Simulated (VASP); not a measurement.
# Sn2C (Fm-3m) in VASP: notebook

Runs on Sn2C. Level: PBE. Tasks: single point, relaxation of cell and atoms.

Program: VASP 6.6.1. These are calculated values, not measurements. Logs are shortened: lines on timing, memory, paths and dates and some standing lists are left out, and cuts for length are marked.

**1. The cell of the first run**

Symmetry: Fm-3m, No. 225, cubic system. Conventional cell: a = 6.394 Å, b = 6.394 Å, c = 6.394 Å, α = 90.00°, β = 90.00°, γ = 90.00°. Within 3.6 Å of Sn (site symmetry -43m) lie 4 C at 2.77 Å and 6 Sn at 3.20 Å. C (site symmetry m-3m) has 8 Sn at 2.77 Å within 3.6 Å.

The cell was generated, and may not be a known phase.

**2. Single point, PBE**

File INCAR:

```
SYSTEM = Sn2C
ALGO = Normal ; EDIFF = 1E-6
ENCUT = 600 ; GGA = PE
GGA_COMPAT = .False. ; ISIF = 2
ISMEAR = 0 ; LASPH = .True.
LCHARG = .True. ; LELF = .True.
LREAL = .False. ; LVHAR = .True.
LWAVE = .False. ; NBANDS = 23
NELM = 120 ; PREC = Accurate
SIGMA = 0.2
```

File KPOINTS:

```
k-points
0
Gamma
  5 5 5
  0 0 0
```

File POSCAR:

```
Sn2C
1.0
    0.0000000000      3.1968436190      3.1968436190
    3.1968436190      0.0000000000      3.1968436190
    3.1968436190      3.1968436190      0.0000000000
Sn C
2 1
Direct
    0.2500000000      0.2500000000      0.2500000000
    0.7500000000      0.7500000000      0.7500000000
    0.5000000000      0.5000000000      0.5000000000
```

Potentials or basis: VASP PAW PBE potentials, release 64 (Sn_d, C).

Command:

```console
$ cat potpaw_PBE.64/Sn_d/POTCAR potpaw_PBE.64/C/POTCAR > POTCAR
$ mpirun -np 1 vasp_std > vasp.out
```

OUTCAR:

```text
SYSTEM = Sn2C
   EDIFF = 1E-6
   ENCUT = 600
   GGA = PE
   ISIF = 2
   ISMEAR = 0
   LASPH = .True.
   LREAL = .False.
   NELM = 120
   PREC = Accurate

 ion  position               nearest neighbor table
   1  0.250  0.250  0.250-   3 2.77   3 2.77   3 2.77   3 2.77   2 3.20   2 3.20   2 3.20   2 3.20
                             2 3.20   2 3.20
   2  0.750  0.750  0.750-   3 2.77   3 2.77   3 2.77   3 2.77   1 3.20   1 3.20   1 3.20   1 3.20
                             1 3.20   1 3.20
   3  0.500  0.500  0.500-   1 2.77   1 2.77   1 2.77   1 2.77   2 2.77   2 2.77   2 2.77   2 2.77

  LATTYP: Found a face centered cubic cell.
 ALAT       =     6.3936872380

  Lattice vectors:

 A1 = (   0.0000000000,   3.1968436190,   3.1968436190)
 A2 = (   3.1968436190,   0.0000000000,   3.1968436190)
 A3 = (   3.1968436190,   3.1968436190,   0.0000000000)

Analysis of symmetry for initial positions (statically):
=====================================================================
 Subroutine PRICEL returns:
 Original cell was already a primitive cell.

 Routine SETGRP: Setting up the symmetry group for a
 face centered cubic supercell.

 Subroutine GETGRP returns: Found 48 space group operations
 (whereof 48 operations were pure point group operations)
 out of a pool of 48 trial point group operations.

The static configuration has the point symmetry O_h .

Analysis of symmetry for dynamics (positions and initial velocities):
=====================================================================
 Subroutine PRICEL returns:
 Original cell was already a primitive cell.

 Routine SETGRP: Setting up the symmetry group for a
 face centered cubic supercell.

 Subroutine GETGRP returns: Found 48 space group operations
 (whereof 48 operations were pure point group operations)
 out of a pool of 48 trial point group operations.

The dynamic configuration has the point symmetry O_h .

 Subroutine INISYM returns: Found 48 space group operations
 (whereof 48 operations are pure point group operations),
 and found     1 'primitive' translations

----------------------------------------------------------------------------------------

                                     Primitive cell

  volume of cell :      65.3423

  direct lattice vectors                    reciprocal lattice vectors
     0.000000000  3.196843619  3.196843619    -0.156404272  0.156404272  0.156404272
     3.196843619  0.000000000  3.196843619     0.156404272 -0.156404272  0.156404272
[... 71 lines left out ...]
   NELM   =    120;   NELMIN=  2; NELMDL= -5     # of ELM steps
   EDIFF  = 0.1E-05   stopping-criterion for ELM
   LREAL  =      F    real-space projection
   EDIFFG = 0.1E-04   stopping-criterion for IOM
   NSW    =      0    number of steps for IOM
   IBRION =     -1    ionic relax: 0-MD 1-quasi-New 2-CG
   NFREE  =      0    steps in history (QN), initial steepest desc. (CG)
   ISIF   =      2    stress and relaxation
   ISYM   =      2    0-nonsym 1-usesym 2-fastsym
   POTIM  = 0.5000    time-step for ionic-motion
   TEBEG  =    0.0;   TEEND  =   0.0 temperature during run
   PSTRESS=    0.0 pullay stress
   NELECT =      32.0000    total number of electrons
   NUPDOWN=      -1.0000    fix difference up-down
   EMIN   =  10.00;   EMAX   =-10.00  energy-range for DOS
   EFERMI =   0.00;   METHOD = LEGACY
   ISMEAR =     0;   SIGMA  =   0.20  broadening in eV -4-tet -1-fermi 0-gaus
   EFERMI_NEDOS =   21; number of points for ismear=-14 and -15
   IALGO  =     38    algorithm
   IMIX   =      4    mixing-type and parameters
     AMIX     =   0.40;   BMIX     =  1.00
     AMIX_MAG =   1.60;   BMIX_MAG =  1.00
  volume/ion in A,a.u.               =      21.78       146.98
  Fermi-wavevector in a.u.,A,eV,Ry     =   1.290407  2.438516 22.655750  1.665151
  Thomas-Fermi vector in A             =   2.422241
   LORBIT       =      0    0 simple, 1 ext, 2 COOP (PROOUT), +10 PAW based schemes
   GGA     = PE    functional components
   LHFCALC =     F    Hartree Fock is set to
   AEXX    =    0.0000 exact exchange contribution
   IVDW    =     0    specifies the selected vdW correction
   LEPSILON=     F    determine dielectric tensor
   LRPA    =     F    only Hartree local field effects (RPA)
 non-spin polarized calculation
 Gauss-broadening in eV      SIGMA  =   0.20
  energy-cutoff  :      600.00
  volume of cell :       65.34
 maximum number of plane-waves:      2199
   NGX = 19   NGY = 19   NGZ = 19

 number of electron      32.0000008 magnetization

 Free energy of the ion-electron system (eV)
  ---------------------------------------------------
  ext. energy  EPLUGINS =         0.00000000
  ---------------------------------------------------
  free energy    TOTEN  =       -12.78014571 eV

  energy without entropy =      -12.76168383  energy(sigma->0) =      -12.77091477

 E-fermi :   7.4550     XC(G=0): -10.2636

 val. band max:        7.0885487560   @ k =  -0.4000   0.2000   0.0000
 cond. band min:       7.5597417328   @ k =   0.2000   0.0000   0.0000
 fundamental gap:      0.4711929768
 Fermi energy:         7.4549826442

 k-point     1 :       0.0000    0.0000    0.0000
  band No.  band energies     occupation
      1     -14.4508      2.00000
      2     -14.4508      2.00000
      3     -14.3343      2.00000
      4     -14.3343      2.00000
      5     -14.3343      2.00000
      6     -14.1782      2.00000
[... 249 lines left out ...]
     22      14.3854      0.00000
     23      15.0065      0.00000

------------------------ aborting loop because EDIFF is reached ----------------------------------------

  FORCE on cell =-STRESS in cart. coord.  units (eV):
  Direction    XX          YY          ZZ          XY          YZ          ZX
  --------------------------------------------------------------------------------------
  -------------------------------------------------------------------------------------
  Total       -0.2363535     -0.2363535     -0.2363535     -0.0000000     -0.0000000     -0.0000000
  in kB       -5.7953342     -5.7953342     -5.7953342     -0.0000000     -0.0000000     -0.0000000
  external PRESSURE =      -5.7953342 kB  Pullay stress =       0.0000000 kB

 VOLUME and BASIS-vectors are now :
 -----------------------------------------------------------------------------
  energy-cutoff  :      600.00
  volume of cell :       65.34
      direct lattice vectors                 reciprocal lattice vectors
     0.000000000  3.196843619  3.196843619    -0.156404272  0.156404272  0.156404272
     3.196843619  0.000000000  3.196843619     0.156404272 -0.156404272  0.156404272
     3.196843619  3.196843619  0.000000000     0.156404272  0.156404272 -0.156404272

 POSITION                                       TOTAL-FORCE (eV/Angst)
 -----------------------------------------------------------------------------------
      1.59842      1.59842      1.59842        -0.000000     -0.000000     -0.000000
      4.79527      4.79527      4.79527        -0.000000      0.000000      0.000000
      3.19684      3.19684      3.19684         0.000000     -0.000000      0.000000
 -----------------------------------------------------------------------------------
    total drift:                                0.000000      0.000000      0.000000

  FREE ENERGIE OF THE ION-ELECTRON SYSTEM (eV)
  ---------------------------------------------------
  free  energy   TOTEN  =       -12.7801457133 eV

  energy  without entropy=      -12.7616838255  energy(sigma->0) =      -12.77091477
```

Wall time 45 s (1 thread of Intel Xeon 8481C, shared host); peak memory 0.2 GiB.

Results:

```yaml
Free_energy: -12.7801 eV
Pressure: -0.6 GPa
Band_gap_on_the_k_mesh: zero (bands 16 and 17 overlap by 0.97 eV)
```

Levels at points of the mesh, in eV from the Fermi level:
```
           k point  band 13  band 14  band 15  band 16  band 17  band 18  band 19  band 20
(0.00, 0.00, 0.00)    -2.29    -1.67    -1.67    -1.67    -0.61    -0.61    -0.61     4.49
```

Caveat: spin-orbit coupling is left out, which moves the levels of the heavy elements.

**3. Relaxation of cell and atoms, PBE**

This run uses another cell than the first one, of 19.46 Å³/atom.

File INCAR:

```
PREC = Accurate ; ENCUT = 600
EDIFF = 1E-7 ; ISMEAR = 0
SIGMA = 0.2 ; LREAL = False
LASPH = True ; NELM = 120
ALGO = Normal ; ISIF = 3
LWAVE = False ; LCHARG = False
GGA = PE ; IBRION = 2
NSW = 36 ; EDIFFG = -0.08
GGA_COMPAT = False ; NELMIN = 4
```

File KPOINTS:

```
regular mesh
0
Gamma
  6 6 6
```

File POSCAR:

```
Sn2C
1.0
    0.0000000000      3.0791703400      3.0791703400
    3.0791703400      0.0000000000      3.0791703400
    3.0791703400      3.0791703400      0.0000000000
Sn C
2 1
Direct
    0.2500000000      0.2500000000      0.2500000000
    0.7500000000      0.7500000000      0.7500000000
    0.0000000000      0.0000000000      0.0000000000
```

Potentials or basis: VASP PAW PBE potentials, release 64 (Sn_d, C).

Command:

```console
$ cat potpaw_PBE.64/Sn_d/POTCAR potpaw_PBE.64/C/POTCAR > POTCAR
$ mpirun -np 1 vasp_std > vasp.out
```

It took 50 s on 1 thread of Intel Xeon 8481C, shared host; peak memory 0.22 GiB.

The run converged. Its results:

```yaml
Free_energy: -12.8418 eV
Relaxed_volume: 21.25 Å³/atom
Relaxed_cell: a = 4.484 Å, b = 4.484 Å, c = 4.484 Å, α = 60.00°, β = 60.00°, γ = 60.00°
Space_group_after_relaxing_to_0.1_Å: Fm-3m (No. 225)
Energy_gained_by_relaxing: 34.4 meV/atom
Ionic_steps: 3
Pressure_after_relaxing: 0.0 GPa
Band_gap_on_the_k_mesh: zero (bands 16 and 17 overlap by 1.09 eV)
```

Step by step:
```tsv
step	energy change (eV)	largest force (eV/Å)	pressure (GPa)	volume (Å³)
1	0.0000	0.0000	6.70	58.39
2	-0.0946	0.0000	-1.53	65.54
3	-0.1031	0.0000	0.03	63.76
```

Final structure:
```xyz
3
Lattice="0.0000 3.1709 3.1709 3.1709 0.0000 3.1709 3.1709 3.1709 0.0000" Properties=species:S:1:pos:R:3 pbc="T T T"
Sn    1.5854    1.5854    1.5854
Sn    4.7563    4.7563    4.7563
C     0.0000    0.0000    0.0000
```

Levels at points of the mesh, in eV from the Fermi level:
```tsv
k point	band 12	band 13	band 14	band 15	band 16	band 17	band 18	band 19	band 20
(0.00, 0.00, 0.00)	-5.48	-2.23	-1.90	-1.90	-1.90	-0.74	-0.74	-0.74	4.45
(0.50, 0.00, 0.00)	-8.80	-5.48	-2.89	-2.89	0.22	0.22	0.80	2.15	4.16
(0.50, 0.50, 0.00)	-8.83	-5.47	-4.52	-4.52	-2.50	1.62	3.07	3.07	6.12
```

Caveat: spin-orbit coupling is left out, which moves the levels of the heavy elements.

The gap in the log of VASP goes by the Fermi energy; the results here count the filled bands.